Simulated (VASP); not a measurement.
Write the native input for VASP 6.6.1 that does the following.

- Task: single point
- Functional: revPBE
- Potentials or basis: VASP PAW PBE potentials, release 64 (Fe_sv)
- Cutoff: 690 eV
- k mesh: 16 × 16 × 9
- Occupations: fermi-dirac, width 0.1 eV
- Spin: no spin polarisation
- Dipole correction: no
- Further INCAR settings: ALGO = Normal; EDIFF = 1e-06; NBANDS = 23

The structure of Fe lies in POSCAR:

```
Fe
1.0
    2.4061630455      0.0000000000      0.0000000000
   -1.2030815228      2.0837983230      0.0000000000
    0.0000000000      0.0000000000      3.8053164763
Fe
2
Direct
    0.3333333333      0.6666666667      0.2500000000
    0.6666666667      0.3333333333      0.7500000000
```

This isn't the form of Fe at room conditions, which is bcc.

The input as run:

INCAR

```
PREC = Accurate
ENCUT = 690
EDIFF = 1E-6
ISMEAR = -1
SIGMA = 0.1
LREAL = False
LASPH = True
NELM = 120
ALGO = Normal
ISIF = 2
LWAVE = False
LCHARG = False
GGA = RE
NBANDS = 23
GGA_COMPAT = False
```

KPOINTS

```
Automatic mesh
0
Gamma
  16 16 9
```

Potentials or basis: VASP PAW PBE potentials, release 64 (Fe_sv).

Launch:

```bash
$ cat potpaw_PBE.64/Fe_sv/POTCAR > POTCAR
$ mpirun -np 1 vasp_std > vasp.out
```

Results of the run:

The pressure is 25.7 GPa and the band gap on the k mesh is zero (bands 16 and 17 overlap by 2.06 eV).

Caveat: the cell stands under pressure; the PAW data sets were made with another functional, which shifts forces and pressure a little; the run has no spin polarisation.

Wall time 75 s on 1 thread of Intel(R) Xeon(R) Platinum 8259CL CPU @ 2.50GHz (Skylake/Cascade Lake), on a shared host, peak memory 0.21 GiB.
